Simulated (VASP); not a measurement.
# SiO2 (P1) in VASP: single point with r2SCAN

Aim: the single point of SiO2 with r2SCAN.

Everything below comes from runs of VASP 6.6.1. Logs are shortened: lines on timing, memory, paths and dates and some standing lists are left out, and cuts for length are marked.

### Step 1. The cell of the first run

The typed cell holds 6 atoms: a = 5.074 Å, b = 4.994 Å, c = 5.042 Å, α = 122.96°, β = 123.41°, γ = 83.94°.

### Step 2. Single point, r2SCAN (atoms moved at random and the cell strained at random)

The input, POSCAR:

```
SiO2
1.0
   -2.3885848797      2.4146137571      3.7697606263
    2.3704856368     -2.3478870885      3.7159729780
    2.4211115729      2.3804137817     -3.7274496093
Si O
2 4
Direct
   -0.0307515946     -0.0022305666     -0.0007496808
    0.7266070421      0.2897720004      0.5390523173
    0.9500067252      0.6383290985      0.8484468233
    0.3664321211      0.2330867362      0.3625046623
    0.7375185214      0.1218099156      0.1393711296
    0.8822663358      0.0196771364      0.6449320950
```

The input, INCAR.step1:

```
SYSTEM = SiO2
PREC = Accurate
ENCUT = 520
ISMEAR = 0
SIGMA = 0.02
LREAL = .FALSE.
LASPH = .TRUE.
NELM = 100
NBANDS = 25
GGA = PE
ALGO = Normal
EDIFF = 1E-4
LWAVE = .TRUE.
LCHARG = .FALSE.
```

The input, INCAR.step2:

```
SYSTEM = SiO2
PREC = Accurate
ENCUT = 520
EDIFF = 1E-6
ISMEAR = 0
SIGMA = 0.02
LREAL = .FALSE.
LASPH = .TRUE.
NELM = 100
ALGO = Normal
ISIF = 2
LWAVE = .FALSE.
LCHARG = .FALSE.
METAGGA = R2SCAN
LMIXTAU = .TRUE.
NBANDS = 25
ISTART = 1
```

The input, KPOINTS:

```
regular mesh
0
G
  6 6 8
  0 0 0
```

Potentials or basis: VASP PAW PBE potentials, release 64 (Si, O).

Launch:

```bash
cat potpaw_PBE.64/Si/POTCAR potpaw_PBE.64/O/POTCAR > POTCAR
cp INCAR.step1 INCAR
mpirun -np 1 vasp_std > vasp.out
cp INCAR.step2 INCAR
mpirun -np 1 vasp_std > vasp.out
```

OUTCAR:

```text
SYSTEM = SiO2
   PREC = Accurate
   ENCUT = 520
   EDIFF = 1E-6
   ISMEAR = 0
   LREAL = .FALSE.
   LASPH = .TRUE.
   NELM = 100
   ISIF = 2
   METAGGA = R2SCAN
   ISTART = 1

 ion  position               nearest neighbor table
   1  0.969  0.998  0.999-   3 1.51   5 1.60   6 1.65   4 1.70   2 2.87   2 3.03   2 3.11
   2  0.727  0.290  0.539-   4 1.50   3 1.50   6 1.68   5 1.74   1 2.87   1 3.03   1 3.11
   3  0.950  0.638  0.848-   2 1.50   1 1.51
   4  0.366  0.233  0.363-   2 1.50   1 1.70
   5  0.738  0.122  0.139-   1 1.60   2 1.74
   6  0.882  0.020  0.645-   1 1.65   2 1.68

  LATTYP: Found a triclinic cell.
 ALAT       =     5.0741297286
 B/A-ratio  =     1.3269236942
 C/A-ratio  =     0.9936731632
 COS(alpha) =     0.0113706310
 COS(beta)  =     0.5506136748
 COS(gamma) =     0.6752660959

  Lattice vectors:

 A1 = (  -2.3885848797,   2.4146137571,   3.7697606263)
 A2 = (  -4.7590705165,   4.7625008456,   0.0537876483)
 A3 = (  -2.4211115729,  -2.3804137817,   3.7274496093)

Analysis of symmetry for initial positions (statically):
=====================================================================
 Subroutine PRICEL returns:
 Original cell was already a primitive cell.

 Routine SETGRP: Setting up the symmetry group for a
 triclinic supercell.

 Subroutine GETGRP returns: Found  1 space group operations
 (whereof  1 operations were pure point group operations)
 out of a pool of  2 trial point group operations.

The static configuration has the point symmetry C_1 .

Analysis of symmetry for dynamics (positions and initial velocities):
=====================================================================
 Subroutine PRICEL returns:
 Original cell was already a primitive cell.

 Routine SETGRP: Setting up the symmetry group for a
 triclinic supercell.

 Subroutine GETGRP returns: Found  1 space group operations
 (whereof  1 operations were pure point group operations)
 out of a pool of  2 trial point group operations.

The dynamic configuration has the point symmetry C_1 .

 Subroutine INISYM returns: Found  1 space group operations
 (whereof  1 operations are pure point group operations),
 and found     1 'primitive' translations

----------------------------------------------------------------------------------------

                                     Primitive cell

  volume of cell :      85.9843

  direct lattice vectors                    reciprocal lattice vectors
    -2.388584880  2.414613757  3.769760626    -0.001092322  0.207394354  0.131736119
     2.370485637 -2.347887088  3.715972978     0.209037566 -0.002601421  0.134116048
     2.421111573  2.380413782 -3.727449609     0.207289229  0.207155117 -0.001345358

  length of vectors
     5.074129729  4.994019534  5.042026538     0.245699036  0.248375896  0.293059511

  position of ions in fractional coordinates (direct lattice)
     0.969248405  0.997769433  0.999250319
     0.726607042  0.289772000  0.539052317
     0.950006725  0.638329099  0.848446823
     0.366432121  0.233086736  0.362504662
     0.737518521  0.121809916  0.139371130
     0.882266336  0.019677136  0.644932095

  ion indices of the primitive-cell ions
   primitive index   ion index
                 1           1
                 2           2
                 3           3
                 4           4
                 5           5
                 6           6

----------------------------------------------------------------------------------------

 KPOINTS: regular mesh

Automatic generation of k-mesh.
 Grid dimensions read from file:
 generate k-points for:    6    6    8

 Generating k-lattice:

  Cartesian coordinates                     Fractional coordinates (reciprocal lattice)
    -0.000182054  0.034565726  0.021956020     0.166666667 -0.000000000  0.000000000
     0.034839594 -0.000433570  0.022352675     0.000000000  0.166666667  0.000000000
     0.025911154  0.025894390 -0.000168170     0.000000000  0.000000000  0.125000000

  Length of vectors
     0.040949839  0.041395983  0.036632439

  Shift w.r.t. Gamma in fractional coordinates (k-lattice)
     0.000000000  0.000000000  0.000000000

 Subroutine IBZKPT returns following result:
 ===========================================

 Found    148 irreducible k-points:

 Following reciprocal coordinates:
            Coordinates               Weight
  0.000000  0.000000  0.000000      1.000000
  0.166667 -0.000000  0.000000      2.000000
  0.333333  0.000000  0.000000      2.000000
  0.500000  0.000000  0.000000      1.000000
  0.000000  0.166667  0.000000      2.000000
  0.166667  0.166667  0.000000      2.000000
[... 16 lines left out ...]
  0.333333  0.000000  0.125000      2.000000
  0.500000  0.000000  0.125000      2.000000
 [... further k-points ...]
   k-points           NKPTS =    148   k-points in BZ     NKDIM =    148   number of bands    NBANDS=     25
   number of dos      NEDOS =    301   number of ions     NIONS =      6
   total plane-waves  NPLWV =  64000
   dimension x,y,z NGX =    40 NGY =   40 NGZ =   40
   dimension x,y,z NGXF=    80 NGYF=   80 NGZF=   80
   ions per type =               2   4
   NGX,Y,Z   is equivalent  to a cutoff of  13.11, 13.32, 13.19 a.u.
   NGXF,Y,Z  is equivalent  to a cutoff of  26.21, 26.63, 26.38 a.u.
 SYSTEM =  SiO2
   PREC   = accura    normal or accurate (medium, high low for compatibility)
   ISTART =      1    job   : 0-new  1-cont  2-samecut
   ICHARG =      0    charge: 1-file 2-atom 10-const
   ISPIN  =      1    spin polarized calculation?
   LNONCOLLINEAR =      F non collinear calculations
   LSORBIT =      F    spin-orbit coupling
   LASPH  =      T    aspherical Exc in radial PAW
   ENCUT  =  520.0 eV  38.22 Ry    6.18 a.u.   9.43  9.29  9.37*2*pi/ulx,y,z
   NELM   =    100;   NELMIN=  2; NELMDL=  0     # of ELM steps
   EDIFF  = 0.1E-05   stopping-criterion for ELM
   LREAL  =      F    real-space projection
   EDIFFG = 0.1E-04   stopping-criterion for IOM
   NSW    =      0    number of steps for IOM
   IBRION =     -1    ionic relax: 0-MD 1-quasi-New 2-CG
   NFREE  =      0    steps in history (QN), initial steepest desc. (CG)
   ISIF   =      2    stress and relaxation
   ISYM   =      2    0-nonsym 1-usesym 2-fastsym
   POTIM  = 0.5000    time-step for ionic-motion
   TEBEG  =    0.0;   TEEND  =   0.0 temperature during run
   PSTRESS=    0.0 pullay stress
   NELECT =      32.0000    total number of electrons
   NUPDOWN=      -1.0000    fix difference up-down
   EMIN   =  10.00;   EMAX   =-10.00  energy-range for DOS
   EFERMI =   0.00;   METHOD = LEGACY
   ISMEAR =     0;   SIGMA  =   0.02  broadening in eV -4-tet -1-fermi 0-gaus
   EFERMI_NEDOS =   21; number of points for ismear=-14 and -15
   IALGO  =     38    algorithm
   IMIX   =      4    mixing-type and parameters
     AMIX     =   0.40;   BMIX     =  1.00
     AMIX_MAG =   1.60;   BMIX_MAG =  1.00
  volume/ion in A,a.u.               =      14.33        96.71
  Fermi-wavevector in a.u.,A,eV,Ry     =   1.177566  2.225277 18.866669  1.386661
  Thomas-Fermi vector in A             =   2.313910
   LORBIT       =      0    0 simple, 1 ext, 2 COOP (PROOUT), +10 PAW based schemes
   METAGGA = R2SCAN    functional components
   LHFCALC =     F    Hartree Fock is set to
   AEXX    =    0.0000 exact exchange contribution
   IVDW    =     0    specifies the selected vdW correction
   LEPSILON=     F    determine dielectric tensor
   LRPA    =     F    only Hartree local field effects (RPA)
 non-spin polarized calculation
 Gauss-broadening in eV      SIGMA  =   0.02
  energy-cutoff  :      520.00
  volume of cell :       85.98
 maximum number of plane-waves:      2334
 NGX is ok and might be reduce to    40
   NGX = 19   NGY = 19   NGZ = 19

 number of electron      32.0000001 magnetization

 Free energy of the ion-electron system (eV)
  ---------------------------------------------------
  ext. energy  EPLUGINS =         0.00000000
  ---------------------------------------------------
  free energy    TOTEN  =       -58.32136844 eV

  energy without entropy =      -58.32136844  energy(sigma->0) =      -58.32136844

 E-fermi :  -0.2946     XC(G=0):  -8.8392

 val. band max:       -0.4044067072   @ k =   0.0000   0.0000   0.0000
 cond. band min:       5.8582776100   @ k =   0.0000   0.0000   0.0000
 fundamental gap:      6.2626843171
 Fermi energy:        -0.2945895896

 k-point     1 :       0.0000    0.0000    0.0000
  band No.  band energies     occupation
      1     -21.3973      2.00000
      2     -19.4517      2.00000
      3     -18.4285      2.00000
      4     -17.9655      2.00000
      5     -10.0076      2.00000
      6      -6.5727      2.00000
[... 17 lines left out ...]
     24      13.5725      0.00000
     25      14.0502      0.00000

 k-point     2 :       0.1667   -0.0000    0.0000
  band No.  band energies     occupation
      1     -21.3447      2.00000
      2     -19.4712      2.00000
      3     -18.5130      2.00000
      4     -17.9730      2.00000
      5      -9.8133      2.00000
      6      -6.6112      2.00000
[... 17 lines left out ...]
     24      13.5700      0.00000
     25      14.0761      0.00000

 k-point     3 :       0.3333    0.0000    0.0000
  band No.  band energies     occupation
      1     -21.2279      2.00000
      2     -19.5232      2.00000
      3     -18.6773      2.00000
      4     -17.9875      2.00000
      5      -9.3737      2.00000
      6      -6.7526      2.00000
[... 552 lines left out ...]
 k-point    23 :       0.3333    0.0000    0.1250
  band No.  band energies     occupation
      1     -21.1528      2.00000
      2     -19.5876      2.00000
      3     -18.7120      2.00000
      4     -18.0236      2.00000
      5      -9.0884      2.00000
      6      -6.9749      2.00000
[... 17 lines left out ...]
     24      13.3200      0.00000
     25      14.4914      0.00000

 k-point    24 :       0.5000    0.0000    0.1250
  band No.  band energies     occupation
      1     -21.1722      2.00000
      2     -19.5331      2.00000
      3     -18.7375      2.00000
      4     -18.0313      2.00000
      5      -9.1423      2.00000
      6      -6.8532      2.00000
[... 17 lines left out ...]
     24      13.8813      0.00000
     25      14.3367      0.00000

 [... further k-points ...]

------------------------ aborting loop because EDIFF is reached ----------------------------------------

  FORCE on cell =-STRESS in cart. coord.  units (eV):
  Direction    XX          YY          ZZ          XY          YZ          ZX
  --------------------------------------------------------------------------------------
  -------------------------------------------------------------------------------------
  Total        5.1030263      2.2622866      3.8065310     -2.3419055      2.6165418      6.7598568
  in kB       95.0866198     42.1540413     70.9285317    -43.6376112     48.7550142    125.9589701
  external PRESSURE =      69.3897310 kB  Pullay stress =       0.0000000 kB

 VOLUME and BASIS-vectors are now :
 -----------------------------------------------------------------------------
  energy-cutoff  :      520.00
  volume of cell :       85.98
      direct lattice vectors                 reciprocal lattice vectors
    -2.388584880  2.414613757  3.769760626    -0.001092322  0.207394354  0.131736119
     2.370485637 -2.347887088  3.715972978     0.209037566 -0.002601421  0.134116048
     2.421111573  2.380413782 -3.727449609     0.207289229  0.207155117 -0.001345358

 POSITION                                       TOTAL-FORCE (eV/Angst)
 -----------------------------------------------------------------------------------
      2.46936      2.37634      3.63686         3.948556     -0.725584      4.421849
      0.25644      2.35729      1.80663        -8.150559      1.968691     -0.131148
      1.29816      2.81483      2.79077        -0.379632      2.819516     -0.115435
      0.55494      1.20044      0.89629         1.188397     -4.078753     -3.743189
     -1.13544      1.82659      2.71341         1.543472      0.436714     -0.106735
     -0.49927      3.61934      0.99510         1.849765     -0.420584     -0.325342
 -----------------------------------------------------------------------------------
    total drift:                                0.000609     -0.000353     -0.000016

  FREE ENERGIE OF THE ION-ELECTRON SYSTEM (eV)
  ---------------------------------------------------
  free  energy   TOTEN  =       -58.3213684426 eV

  energy  without entropy=      -58.3213684426  energy(sigma->0) =      -58.32136844
```

It took 30 min on 1 thread of Intel Xeon 8259CL, shared host; peak memory 0.41 GiB.

Results:

* Free energy: -58.3214 eV
* Pressure: 6.9 GPa
* Largest force: 8.386 eV/Å
* Band gap on the k mesh: 6.26 eV

Forces in eV/Å, atoms in the order of the input:
```
Si   3.949 -0.726  4.422
Si  -8.151  1.969 -0.131
O   -0.380  2.820 -0.115
O    1.188 -4.079 -3.743
O    1.543  0.437 -0.107
O    1.850 -0.421 -0.325
```

Stress tensor (GPa, compression positive):
```
 9.51 -4.36 12.60
-4.36  4.22  4.88
12.60  4.88  7.09
```

Levels at points of the mesh, in eV from the valence-band top:
```
           k point  band 14  band 15  band 16  band 17  band 18  band 19
(0.00, 0.00, 0.00)    -0.78    -0.06     0.00     6.26     9.20    11.45
(0.50, 0.00, 0.00)    -0.91    -0.30    -0.09     8.53     9.64    10.27
(0.00, 0.50, 0.00)    -0.61    -0.20    -0.11     8.73     9.38    10.59
(0.50, 0.50, 0.00)    -1.09    -0.45    -0.03     9.47     9.73    10.53
(0.00, 0.00, 0.50)    -0.73    -0.55    -0.26     9.39     9.72    10.69
(0.50, 0.00, 0.50)    -1.02    -0.78    -0.14     8.54     9.60     9.88
(0.00, 0.50, 0.50)    -0.92    -0.44    -0.28     8.80     8.99    10.52
(0.50, 0.50, 0.50)    -1.21    -0.34    -0.16     8.85     9.39    10.81
```

Caveat: the cell differs from its parent crystal (atoms moved at random and the cell strained at random); the cell stands under pressure; the PAW data sets were made with another functional, which shifts forces and pressure a little.
